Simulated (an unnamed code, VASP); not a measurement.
## SnSe in VASP and in the unnamed code

The input INCAR:

```
SYSTEM = SnSe
PREC     = Accurate       ! precision mode
ENCUT    = 520            ! plane-wave cutoff, eV
EDIFF    = 1E-6           ! SCF threshold, eV
ISMEAR   = 0              ! smearing method
SIGMA    = 0.05           ! smearing width, eV
LREAL    = .FALSE.        ! projectors in reciprocal space
LASPH    = .TRUE.         ! aspherical terms in the spheres
NELM     = 80             ! most SCF steps
ALGO     = Normal         ! electronic algorithm
ISIF     = 2              ! what is computed and relaxed
LWAVE    = .FALSE.        ! write WAVECAR
LCHARG   = .FALSE.        ! write CHGCAR
GGA      = CA             ! functional
NBANDS   = 28             ! bands
```

KPOINTS

```
regular mesh
0
G
  8 8 4
  0 0 0
```

The input POSCAR:

```
SnSe
1.0
    4.0326474969      0.0000000000      0.0000000000
    0.0000000000      4.0326474969      0.0000000000
    0.0000000000      0.0000000000     12.4111647320
Sn Se
2 2
Direct
    0.5000000000      0.0000000000      0.3722291100
    0.0000000000      0.5000000000      0.6277708900
    0.5000000000      0.0000000000      0.6160394900
    0.0000000000      0.5000000000      0.3839605100
```

Input for the unnamed code:

```yaml
crystal:
  lattice:
    - [4.0326474969, 0.0, 0.0]
    - [0.0, 4.0326474969, 0.0]
    - [0.0, 0.0, 12.411164732]
  atoms:
    - { symbol: Sn, position: [0.5, 0.0, 0.37222911] }
    - { symbol: Sn, position: [0.0, 0.5, 0.62777089] }
    - { symbol: Se, position: [0.5, 0.0, 0.61603949] }
    - { symbol: Se, position: [0.0, 0.5, 0.38396051] }
basis:
  ecutwfc: 420
kpoints:
  mp_grid: { grid: [8, 8, 4] }
hamiltonian:
  xc: lda
scf:
  occupations: { method: gaussian, width: 0.05 }
output:
  forces: true
  stress: true
  eigenvalues: true
```

Alike in both runs: task single point; functional LDA; k mesh 8 × 8 × 4; occupations gaussian, width 0.05 eV; no spin polarisation.

```csv
,VASP,unnamed code
version,VASP 6.6.1,unnamed code
potentials or method,"VASP PAW LDA potentials, release 64 (Sn_d, Se)","scalar-relativistic, plane waves, PAW"
plane-wave cutoff (eV),520,420
valence electrons in the cell,40,60
```

|  | VASP | unnamed code | unnamed code less VASP |
| --- | --- | --- | --- |
| gap on the k mesh at the Fermi level (eV) | 0.53 | 0.55 | +0.023 |
| least direct gap on the mesh (eV) | 0.88 | 0.90 | +0.023 |
| rms of the force components (eV/Å) | 0.347 | 0.351 | +0.0041 |

LDA's correlation is that of Perdew and Zunger in VASP and of Perdew and Wang (1992) in the unnamed code. Atom by atom the forces differ by 0.004 eV/Å (rms over components). VASP's potentials hold 40 valence electrons a cell and the unnamed code's 60, so a difference there can come from the potentials and not from the codes.

Cost of the runs:

- unnamed code: 9.6 s of wall time on 1 thread (processor not recorded), started by `dft run input.yaml --threads 1 --pin off --max-ram 1228MiB --backend cpu --events-out ev --progress --plain --runs-dir out`.

Each run was timed once on a shared host, so it is rough. A time includes anything else that the run computed. The unnamed code was a development build. These times show the scale of the cost.
